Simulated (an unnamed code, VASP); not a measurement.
# One calculation of CsCl, two programs

The input INCAR:

```
PREC     = Accurate       # precision mode
ENCUT    = 400            # plane-wave cutoff, eV
EDIFF    = 1E-8           # SCF threshold, eV
ISMEAR   = -1             # smearing method
SIGMA    = 0.03           # smearing width, eV
LREAL    = F              # projectors in reciprocal space
LASPH    = T              # aspherical terms in the spheres
NELM     = 120            # most SCF steps
ALGO     = Normal         # electronic algorithm
ISIF     = 2              # what is computed and relaxed
LWAVE    = F              # write WAVECAR
LCHARG   = F              # write CHGCAR
LEFG     = T            
NBANDS   = 15             # bands
GGA_COMPAT= F
```

The input KPOINTS:

```
Automatic mesh
0
Gamma
  6 6 6
```

Contents of POSCAR:

```
CsCl
1.0
    4.1230000000      0.0000000000      0.0000000000
    0.0000000000      4.1230000000      0.0000000000
    0.0000000000      0.0000000000      4.1230000000
Cs Cl
1 1
Direct
    0.0000000000      0.0000000000      0.0000000000
    0.5000000000      0.5000000000      0.5000000000
```

Input for the unnamed code:

```yaml
crystal:
  lattice:
    - [4.123, 0.0, 0.0]
    - [0.0, 4.123, 0.0]
    - [0.0, 0.0, 4.123]
  atoms:
    - { symbol: Cs, position: [0.0, 0.0, 0.0] }
    - { symbol: Cl, position: [0.5, 0.5, 0.5] }
kpoints:
  mp_grid: { grid: [6, 6, 6] }
  band_path:
    path:
      - [0.0, 0.0, 0.0]
      - [0.0, 0.5, 0.0]
      - [0.5, 0.5, 0.0]
      - [0.0, 0.0, 0.0]
      - [0.5, 0.5, 0.5]
      - [0.0, 0.5, 0.0]
      - [0.5, 0.5, 0.5]
      - [0.5, 0.5, 0.0]
    npoints: 5
scf:
  occupations: { method: fermi_dirac, width: 0.03 }
hamiltonian:
  xc: lda
  pseudopotentials: { kind: paw }
output:
  forces: true
  stress: true
  eigenvalues: true
  efg: { contact_densities: true }
```

Alike in both runs: task electric field gradients; functional LDA; k mesh 6 × 6 × 6; occupations fermi-dirac, width 0.03 eV; no spin polarisation.

|  | VASP | unnamed code |
| --- | --- | --- |
| version | VASP 6.6.1 | unnamed code |
| potentials or method | VASP PAW LDA potentials, release 64 (Cs_sv, Cl) | PAW with the unnamed code's default frozen-core files, scalar-relativistic |
| plane-wave cutoff (eV) | 400 | 420 |
| valence electrons in the cell | 16 | 16 |

The unnamed code gave:

```
gap on the k mesh at the Fermi level (eV) : 4.85
pressure (GPa)                            : -2.1
```

**Question.** Estimate VASP's values.

**Answer.** gap on the k mesh at the Fermi level (eV): 4.85; pressure (GPa): -2.0.

LDA's correlation is that of Perdew and Zunger in VASP and of Perdew and Wang (1992) in the unnamed code.

Neither program's run includes spin-orbit coupling.

How long it took:

- unnamed code: 4 s of wall time on 1 thread of an Arm Neoverse V1, started by `dft run input.yaml --threads 1 --pin off --max-ram 2048MiB --backend cpu --events-out ev --progress --plain --runs-dir out`.

Each time is that of a single run on a host shared with other jobs, which can slow it. A time includes anything else that the run computed. The unnamed code was a development build. These times show the scale of the cost.
